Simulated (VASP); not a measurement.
# SiO2 in VASP: a series of runs

The runs below take SiO2 through single point, with PBE, r2SCAN.

Program: VASP 6.6.1. These are calculated values, not measurements. Logs are shortened: lines on timing, memory, paths and dates and some standing lists are left out, and cuts for length are marked.

**1. The cell of the first run**

The cell holds a slab with vacuum, 3 atoms: a = 2.599 Å, b = 2.599 Å, c = 28.129 Å, α = 90.00°, β = 90.00°, γ = 120.00°.

**2. Single point, PBE**

File INCAR:

```
SYSTEM = SiO2
PREC = Accurate
ENCUT = 520
EDIFF = 1E-6
ISMEAR = 0
SIGMA = 0.01
LREAL = .FALSE.
LASPH = .TRUE.
NELM = 120
ALGO = Normal
ISIF = 2
LWAVE = .FALSE.
LCHARG = .FALSE.
LDIPOL = .TRUE.
IDIPOL = 3
DIPOL = 0.5 0.5 0.320
GGA = PE
NBANDS = 15
GGA_COMPAT = .FALSE.
NELMDL = -8
```

File KPOINTS:

```
regular mesh
0
G
  12 12 1
  0 0 0
```

File POSCAR:

```
SiO2
1.0
    2.5989703238      0.0000000000      0.0000000000
   -1.2994851619      2.2507743241      0.0000000000
    0.0000000000      0.0000000000     28.1290830376
Si O
1 2
Direct
    0.3333333333      0.6666666667      0.3199535508
    0.6666666667      0.3333333333      0.3579923269
    0.6666666667      0.3333333333      0.2819147748
```

Potentials or basis: VASP PAW PBE potentials, release 64 (Si, O).

Started as:

```console
$ cat potpaw_PBE.64/Si/POTCAR potpaw_PBE.64/O/POTCAR > POTCAR
$ mpirun -np 1 vasp_std > vasp.out
```

OUTCAR:

```text
SYSTEM = SiO2
   PREC = Accurate
   ENCUT = 520
   EDIFF = 1E-6
   ISMEAR = 0
   LREAL = .FALSE.
   LASPH = .TRUE.
   NELM = 120
   ISIF = 2
   GGA = PE
   NELMDL = -8

 ion  position               nearest neighbor table
   1  0.333  0.667  0.320-   3 1.84   3 1.84   3 1.84   2 1.84   2 1.84   2 1.84
   2  0.667  0.333  0.358-   1 1.84   1 1.84   1 1.84
   3  0.667  0.333  0.282-   1 1.84   1 1.84   1 1.84

  LATTYP: Found a hexagonal cell.
 ALAT       =     2.5989703238
 C/A-ratio  =    10.8231643817

  Lattice vectors:

 A1 = (   2.5989703238,   0.0000000000,   0.0000000000)
 A2 = (  -1.2994851619,   2.2507743241,   0.0000000000)
 A3 = (   0.0000000000,   0.0000000000,  28.1290830376)

Analysis of symmetry for initial positions (statically):
=====================================================================
 Subroutine PRICEL returns:
 Original cell was already a primitive cell.

 Routine SETGRP: Setting up the symmetry group for a
 hexagonal supercell.

 Subroutine GETGRP returns: Found 12 space group operations
 (whereof  6 operations were pure point group operations)
 out of a pool of 24 trial point group operations.

The static configuration has the point symmetry C_3v.
 The point group associated with its full space group is D_3h.

Analysis of symmetry for dynamics (positions and initial velocities):
=====================================================================
 Subroutine PRICEL returns:
 Original cell was already a primitive cell.

 Routine SETGRP: Setting up the symmetry group for a
 hexagonal supercell.

 Subroutine GETGRP returns: Found 12 space group operations
 (whereof  6 operations were pure point group operations)
 out of a pool of 24 trial point group operations.

The dynamic configuration has the point symmetry C_3v.
 The point group associated with its full space group is D_3h.

 Subroutine INISYM returns: Found 12 space group operations
 (whereof  6 operations are pure point group operations),
 and found     1 'primitive' translations

----------------------------------------------------------------------------------------

                                     Primitive cell

  volume of cell :     164.5466

  direct lattice vectors                    reciprocal lattice vectors
     2.598970324  0.000000000  0.000000000     0.384767764  0.222145772  0.000000000
    -1.299485162  2.250774324  0.000000000     0.000000000  0.444291544  0.000000000
     0.000000000  0.000000000 28.129083038     0.000000000  0.000000000  0.035550395

  length of vectors
     2.598970324  2.598970324 28.129083038     0.444291544  0.444291544  0.035550395

  position of ions in fractional coordinates (direct lattice)
     0.333333333  0.666666667  0.319953551
     0.666666667  0.333333333  0.357992327
     0.666666667  0.333333333  0.281914775

  ion indices of the primitive-cell ions
   primitive index   ion index
                 1           1
                 2           2
                 3           3

----------------------------------------------------------------------------------------

 KPOINTS: regular mesh

Automatic generation of k-mesh.
 Grid dimensions read from file:
 generate k-points for:   12   12    1

 Generating k-lattice:

  Cartesian coordinates                     Fractional coordinates (reciprocal lattice)
     0.032063980  0.018512148  0.000000000     0.083333333  0.000000000  0.000000000
     0.000000000  0.037024295  0.000000000     0.000000000  0.083333333  0.000000000
     0.000000000  0.000000000  0.035550395     0.000000000  0.000000000  1.000000000

  Length of vectors
     0.037024295  0.037024295  0.035550395

  Shift w.r.t. Gamma in fractional coordinates (k-lattice)
     0.000000000  0.000000000  0.000000000

 Subroutine IBZKPT returns following result:
 ===========================================

 Found     19 irreducible k-points:

 Following reciprocal coordinates:
            Coordinates               Weight
  0.000000  0.000000  0.000000      1.000000
  0.083333 -0.000000  0.000000      6.000000
  0.166667 -0.000000  0.000000      6.000000
  0.250000 -0.000000  0.000000      6.000000
  0.333333  0.000000  0.000000      6.000000
  0.416667 -0.000000  0.000000      6.000000
[... 11 lines left out ...]
  0.333333  0.250000  0.000000     12.000000
  0.333333  0.333333  0.000000      2.000000
   k-points           NKPTS =     19   k-points in BZ     NKDIM =     19   number of bands    NBANDS=     15
   number of dos      NEDOS =    301   number of ions     NIONS =      3
   total plane-waves  NPLWV =  84000
   dimension x,y,z NGX =    20 NGY =   20 NGZ =  210
   dimension x,y,z NGXF=    40 NGYF=   40 NGZF=  420
   ions per type =               1   2
   NGX,Y,Z   is equivalent  to a cutoff of  12.79, 12.79, 12.41 a.u.
   NGXF,Y,Z  is equivalent  to a cutoff of  25.59, 25.59, 24.82 a.u.
 SYSTEM =  SiO2
   PREC   = accura    normal or accurate (medium, high low for compatibility)
   ISTART =      0    job   : 0-new  1-cont  2-samecut
   ICHARG =      2    charge: 1-file 2-atom 10-const
   ISPIN  =      1    spin polarized calculation?
   LNONCOLLINEAR =      F non collinear calculations
   LSORBIT =      F    spin-orbit coupling
   LASPH  =      T    aspherical Exc in radial PAW
   ENCUT  =  520.0 eV  38.22 Ry    6.18 a.u.   4.83  4.83 52.30*2*pi/ulx,y,z
   NELM   =    120;   NELMIN=  2; NELMDL= -8     # of ELM steps
   EDIFF  = 0.1E-05   stopping-criterion for ELM
   LREAL  =      F    real-space projection
   EDIFFG = 0.1E-04   stopping-criterion for IOM
   NSW    =      0    number of steps for IOM
   IBRION =     -1    ionic relax: 0-MD 1-quasi-New 2-CG
   NFREE  =      0    steps in history (QN), initial steepest desc. (CG)
   ISIF   =      2    stress and relaxation
   ISYM   =      2    0-nonsym 1-usesym 2-fastsym
   POTIM  = 0.5000    time-step for ionic-motion
   TEBEG  =    0.0;   TEEND  =   0.0 temperature during run
   PSTRESS=    0.0 pullay stress
   NELECT =      16.0000    total number of electrons
   NUPDOWN=      -1.0000    fix difference up-down
   EMIN   =  10.00;   EMAX   =-10.00  energy-range for DOS
   EFERMI =   0.00;   METHOD = LEGACY
   ISMEAR =     0;   SIGMA  =   0.01  broadening in eV -4-tet -1-fermi 0-gaus
   EFERMI_NEDOS =   21; number of points for ismear=-14 and -15
   IALGO  =     38    algorithm
   IMIX   =      4    mixing-type and parameters
     AMIX     =   0.40;   BMIX     =  1.00
     AMIX_MAG =   1.60;   BMIX_MAG =  1.00
  volume/ion in A,a.u.               =      54.85       370.14
  Fermi-wavevector in a.u.,A,eV,Ry     =   0.752810  1.422604  7.710727  0.566722
  Thomas-Fermi vector in A             =   1.850106
   LORBIT       =      0    0 simple, 1 ext, 2 COOP (PROOUT), +10 PAW based schemes
   GGA     = PE    functional components
   LHFCALC =     F    Hartree Fock is set to
   AEXX    =    0.0000 exact exchange contribution
   IVDW    =     0    specifies the selected vdW correction
   LEPSILON=     F    determine dielectric tensor
   LRPA    =     F    only Hartree local field effects (RPA)
 non-spin polarized calculation
 Gauss-broadening in eV      SIGMA  =   0.01
  energy-cutoff  :      520.00
  volume of cell :      164.55
 maximum number of plane-waves:      4473
 NGX is ok and might be reduce to    20
   NGX =  9   NGY =  9   NGZ =105

 dipolmoment           0.000000      0.000000     -0.000002 electrons x Angstroem

 number of electron      16.0000009 magnetization

 dipolmoment           0.000000      0.000000      0.000001 electrons x Angstroem

 Free energy of the ion-electron system (eV)
  ---------------------------------------------------
  ext. energy  EPLUGINS =         0.00000000
  ---------------------------------------------------
  free energy    TOTEN  =       -20.46656510 eV

  energy without entropy =      -20.46656510  energy(sigma->0) =      -20.46656510

 E-fermi :  -6.2300     XC(G=0):  -2.2104

 val. band max:       -6.3352252565   @ k =   0.3333   0.3333   0.0000
 cond. band min:      -2.8748640047   @ k =   0.0000   0.0000   0.0000
 fundamental gap:      3.4603612518
 Fermi energy:        -6.2299745703

 k-point     1 :       0.0000    0.0000    0.0000
  band No.  band energies     occupation
      1     -28.3676      2.00000
      2     -24.9726      2.00000
      3     -12.9210      2.00000
      4      -8.5368      2.00000
      5      -8.5368      2.00000
      6      -7.5338      2.00000
      7      -7.0731      2.00000
      8      -7.0731      2.00000
      9      -2.8749      0.00000
     10       1.8860      0.00000
     11       2.0544      0.00000
     12       2.4295      0.00000
     13       2.6437      0.00000
     14       3.1920      0.00000
     15       3.2985      0.00000

 k-point     2 :       0.0833   -0.0000    0.0000
  band No.  band energies     occupation
      1     -28.2454      2.00000
      2     -24.8796      2.00000
      3     -12.8397      2.00000
      4      -9.2510      2.00000
      5      -8.6574      2.00000
      6      -7.5373      2.00000
      7      -7.4521      2.00000
      8      -7.1602      2.00000
      9      -2.3662      0.00000
     10       2.1256      0.00000
     11       2.2391      0.00000
     12       2.6307      0.00000
     13       2.8792      0.00000
     14       3.4932      0.00000
     15       3.5077      0.00000
[... 275 lines left out ...]
      3     -15.0914      2.00000
      4     -13.1382      2.00000
      5     -11.7092      2.00000
      6     -10.5564      2.00000
      7     -10.0843      2.00000
      8      -6.3728      2.00000
      9      -0.8549      0.00000
     10       1.7372      0.00000
     11       6.6637      0.00000
     12       7.3555      0.00000
     13       8.8123      0.00000
     14       8.9742      0.00000
     15       9.6050      0.00000

 k-point    19 :       0.3333    0.3333    0.0000
  band No.  band energies     occupation
      1     -25.6265      2.00000
      2     -23.0131      2.00000
      3     -14.4317      2.00000
      4     -14.2220      2.00000
      5     -11.4434      2.00000
      6     -10.6385      2.00000
      7     -10.4830      2.00000
      8      -6.3352      2.00000
      9      -0.7316      0.00000
     10       1.7546      0.00000
     11       7.4021      0.00000
     12       7.6647      0.00000
     13       8.6478      0.00000
     14       9.6350      0.00000
     15      10.4306      0.00000

------------------------ aborting loop because EDIFF is reached ----------------------------------------

 vacuum level on the upper side and lower side of the slab       (xc-potential included)        -0.009        -0.009

  FORCE on cell =-STRESS in cart. coord.  units (eV):
  Direction    XX          YY          ZZ          XY          YZ          ZX
  --------------------------------------------------------------------------------------
  -------------------------------------------------------------------------------------
  Total        1.3035444      1.3035444      1.6063433      0.0000000      0.0000000      0.0000000
  in kB       12.6925115     12.6925115     15.6408410      0.0000000      0.0000000      0.0000000
  external PRESSURE =      13.6752880 kB  Pullay stress =       0.0000000 kB

 VOLUME and BASIS-vectors are now :
 -----------------------------------------------------------------------------
  energy-cutoff  :      520.00
  volume of cell :      164.55
      direct lattice vectors                 reciprocal lattice vectors
     2.598970324  0.000000000  0.000000000     0.384767764  0.222145772  0.000000000
    -1.299485162  2.250774324  0.000000000     0.000000000  0.444291544  0.000000000
     0.000000000  0.000000000 28.129083038     0.000000000  0.000000000  0.035550395

 POSITION                                       TOTAL-FORCE (eV/Angst)
 -----------------------------------------------------------------------------------
     -0.00000      1.50052      9.00000         0.000000      0.000000      0.000000
      1.29949      0.75026     10.07000        -0.000000     -0.000000      0.776733
      1.29949      0.75026      7.93000         0.000000      0.000000     -0.776733
 -----------------------------------------------------------------------------------
    total drift:                               -0.000001      0.000001     -0.000013

  FREE ENERGIE OF THE ION-ELECTRON SYSTEM (eV)
  ---------------------------------------------------
  free  energy   TOTEN  =       -20.4665651029 eV

  energy  without entropy=      -20.4665651029  energy(sigma->0) =      -20.46656510

 vacuum level on the upper side and lower side of the slab         2.334         2.334
```

It took 78 s on 1 thread of Intel Xeon (Emerald Rapids), shared host; peak memory 0.29 GiB.

Results:

```yaml
Free_energy: -20.4666 eV
Largest_force: 0.777 eV/Å
Band_gap_on_the_k_mesh: 3.46 eV (least direct gap 4.12 eV)
```

Forces in eV/Å, atoms in the order of the input:
```
Si   0.000  0.000  0.000
O    0.000  0.000  0.777
O    0.000  0.000 -0.777
```

**3. Single point, r2SCAN**

POSCAR is that of step 2.

File INCAR.step1:

```
SYSTEM = SiO2
PREC     = Accurate       ! precision mode
ENCUT    = 580            ! plane-wave cutoff, eV
ISMEAR   = 0              ! smearing method
SIGMA    = 0.01           ! smearing width, eV
LREAL    = .FALSE.        ! projectors in reciprocal space
LASPH    = .TRUE.         ! aspherical terms in the spheres
NELM     = 120            ! most SCF steps
LDIPOL   = .TRUE.       
IDIPOL   = 3            
DIPOL    = 0.5 0.5 0.320
NBANDS   = 15             ! bands
GGA      = PE             ! functional
ALGO     = Normal         ! electronic algorithm
EDIFF    = 1E-5           ! SCF threshold, eV
LWAVE    = .TRUE.         ! write WAVECAR
LCHARG   = .FALSE.        ! write CHGCAR
GGA_COMPAT= .FALSE.      
NELMDL   = -8
```

File INCAR.step2:

```
SYSTEM = SiO2
PREC     = Accurate       ! precision mode
ENCUT    = 580            ! plane-wave cutoff, eV
EDIFF    = 1E-6           ! SCF threshold, eV
ISMEAR   = 0              ! smearing method
SIGMA    = 0.01           ! smearing width, eV
LREAL    = .FALSE.        ! projectors in reciprocal space
LASPH    = .TRUE.         ! aspherical terms in the spheres
NELM     = 120            ! most SCF steps
ALGO     = Normal         ! electronic algorithm
ISIF     = 2              ! what is computed and relaxed
LWAVE    = .FALSE.        ! write WAVECAR
LCHARG   = .FALSE.        ! write CHGCAR
LDIPOL   = .TRUE.       
IDIPOL   = 3            
DIPOL    = 0.5 0.5 0.320
METAGGA  = R2SCAN         ! meta-GGA
LMIXTAU  = .TRUE.       
NBANDS   = 15             ! bands
ISTART   = 1            
GGA_COMPAT= .FALSE.
```

File KPOINTS:

```
Automatic mesh
0
G
  12 12 1
  0 0 0
```

Potentials or basis: VASP PAW PBE potentials, release 64 (Si, O).

Started as:

```console
$ cat potpaw_PBE.64/Si/POTCAR potpaw_PBE.64/O/POTCAR > POTCAR
$ cp INCAR.step1 INCAR
$ mpirun -np 1 vasp_std > vasp.out
$ cp INCAR.step2 INCAR
$ mpirun -np 1 vasp_std > vasp.out
```

OUTCAR:

```text
SYSTEM = SiO2
   PREC = Accurate
   ENCUT = 580
   EDIFF = 1E-6
   ISMEAR = 0
   LREAL = .FALSE.
   LASPH = .TRUE.
   NELM = 120
   ISIF = 2
   METAGGA = R2SCAN
   ISTART = 1

 ion  position               nearest neighbor table
   1  0.333  0.667  0.320-   3 1.84   3 1.84   3 1.84   2 1.84   2 1.84   2 1.84
   2  0.667  0.333  0.358-   1 1.84   1 1.84   1 1.84
   3  0.667  0.333  0.282-   1 1.84   1 1.84   1 1.84

[... 538 lines left out ...]

  FORCE on cell =-STRESS in cart. coord.  units (eV):
  Direction    XX          YY          ZZ          XY          YZ          ZX
  --------------------------------------------------------------------------------------
  -------------------------------------------------------------------------------------
  Total        0.1756574      0.1756574      0.0012482      0.0000000      0.0000000      0.0000000
  in kB        1.7103626      1.7103626      0.0121534      0.0000000      0.0000000      0.0000000
  external PRESSURE =       1.1442929 kB  Pullay stress =       0.0000000 kB

 VOLUME and BASIS-vectors are now :
 -----------------------------------------------------------------------------
  energy-cutoff  :      580.00
  volume of cell :      164.55
      direct lattice vectors                 reciprocal lattice vectors
     2.598970324  0.000000000  0.000000000     0.384767764  0.222145772  0.000000000
    -1.299485162  2.250774324  0.000000000     0.000000000  0.444291544  0.000000000
     0.000000000  0.000000000 28.129083038     0.000000000  0.000000000  0.035550395

 POSITION                                       TOTAL-FORCE (eV/Angst)
 -----------------------------------------------------------------------------------
     -0.00000      1.50052      9.00000         0.000000      0.000000     -0.000000
      1.29949      0.75026     10.07000        -0.000000     -0.000000      0.040629
      1.29949      0.75026      7.93000         0.000000     -0.000000     -0.040629
 -----------------------------------------------------------------------------------
    total drift:                               -0.000002      0.000001     -0.000085

  FREE ENERGIE OF THE ION-ELECTRON SYSTEM (eV)
  ---------------------------------------------------
  free  energy   TOTEN  =       -26.2384391282 eV

  energy  without entropy=      -26.2384391282  energy(sigma->0) =      -26.23843913

 vacuum level on the upper side and lower side of the slab         2.348         2.337
```

OSZICAR.step1:

```text
N       E                     dE             d eps       ncg     rms          rms(c)
DAV:   1     0.161308457144E+03    0.16131E+03   -0.62422E+03   586   0.856E+02
DAV:   2    -0.554216263644E+01   -0.16685E+03   -0.14742E+03  1016   0.200E+02
DAV:   3    -0.224036572801E+02   -0.16861E+02   -0.16695E+02   724   0.822E+01
DAV:   4    -0.226713820904E+02   -0.26772E+00   -0.26723E+00   759   0.119E+01
DAV:   5    -0.226764368910E+02   -0.50548E-02   -0.50512E-02   731   0.154E+00
DAV:   6    -0.226765727288E+02   -0.13584E-03   -0.13583E-03   752   0.250E-01
DAV:   7    -0.226765774938E+02   -0.47650E-05   -0.47647E-05   747   0.414E-02
DAV:   8    -0.226765776974E+02   -0.20359E-06   -0.20356E-06   594   0.974E-03    0.111E+01
DAV:   9    -0.204544931518E+02    0.22221E+01   -0.67314E+00   724   0.199E+01    0.504E+00
DAV:  10    -0.204783961643E+02   -0.23903E-01   -0.54024E-01   682   0.448E+00    0.205E+00
DAV:  11    -0.204709120164E+02    0.74841E-02   -0.22814E-02   710   0.137E+00    0.736E-01
DAV:  12    -0.204705594328E+02    0.35258E-03   -0.54900E-03   710   0.653E-01    0.131E-01
DAV:  13    -0.204706478151E+02   -0.88382E-04   -0.33232E-04   815   0.137E-01    0.508E-02
DAV:  14    -0.204706703522E+02   -0.22537E-04   -0.42768E-05   794   0.565E-02    0.103E-02
DAV:  15    -0.204707132655E+02   -0.42913E-04   -0.62366E-06   531   0.195E-02    0.416E-03
DAV:  16    -0.204707418264E+02   -0.28561E-04   -0.62518E-06   636   0.129E-02    0.540E-03
DAV:  17    -0.204708078402E+02   -0.66014E-04   -0.87301E-06   591   0.115E-02    0.303E-03
DAV:  18    -0.204708121162E+02   -0.42760E-05   -0.10675E-06   551   0.421E-03
   1 F= -.20470812E+02 E0= -.20470812E+02  d E =-.191530E-57
```

Run time: 4.2 min. Hardware: 1 thread of Intel Xeon 8481C, shared host; peak memory 0.33 GiB.

What came out:

```yaml
Free_energy: -26.2384 eV
Largest_force: 0.041 eV/Å
Band_gap_on_the_k_mesh: 4.22 eV (least direct gap 4.90 eV)
```

Forces on the atoms (eV/Å):
```
Si   0.000  0.000  0.000
O    0.000  0.000  0.041
O    0.000  0.000 -0.041
```

Caveat: the PAW data sets were made with another functional, which shifts forces and pressure a little.
